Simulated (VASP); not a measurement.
Ho4Ti, 5 atoms in the cell. It takes space group I4/mmm (No. 139, tetragonal). The conventional cell has a = 5.360 Å, b = 5.360 Å, c = 10.352 Å, α = 90.00°, β = 90.00°, γ = 90.00°. Within 3.6 Å of Ho (site symmetry mmm) lie 2 Ti at 2.68 Å and 4 Ho at 3.50 Å. Within 4.0 Å of Ho (site symmetry 4mm) lie 1 Ti at 2.92 Å and 12 Ho at 3.50 to 3.96 Å. Within 3.5 Å of Ti (site symmetry 4/mmm) lie 6 Ho at 2.68 to 2.92 Å. The cell was built from a structure type or drawn by symmetry, and may not be a known phase.

```yaml
Program: VASP 6.6.1
Task: single point
Functional: PBE
Potentials_or_basis: VASP PAW PBE potentials, release 64 (Ho_3, Ti_sv), 4f in core
Cutoff: 500 eV
k_mesh: 4 × 4 × 4
Occupations: gaussian, width 0.1 eV
Spin: no spin polarisation
Dipole_correction: no
Mended: yes
Further_INCAR_settings: ALGO = Normal; EDIFF = 1e-06; NBANDS = 32
```

Potentials or basis: VASP PAW PBE potentials, release 64 (Ho_3, Ti_sv), 4f in core.

Run with:

```bash
$ cat potpaw_PBE.64/Ho_3/POTCAR potpaw_PBE.64/Ti_sv/POTCAR > POTCAR
$ mpirun -np 1 vasp_std > vasp.out
```

Hardware: 1 thread of Intel(R) Xeon(R) 6975P-C (Granite Rapids), on a shared host.

Question: How long does it take, and how much memory?

Answer: It took 50 s on 1 thread of Intel(R) Xeon(R) 6975P-C (Granite Rapids) (shared host), peak memory 0.33 GiB. Counts: scf iterations 17, k points 13.
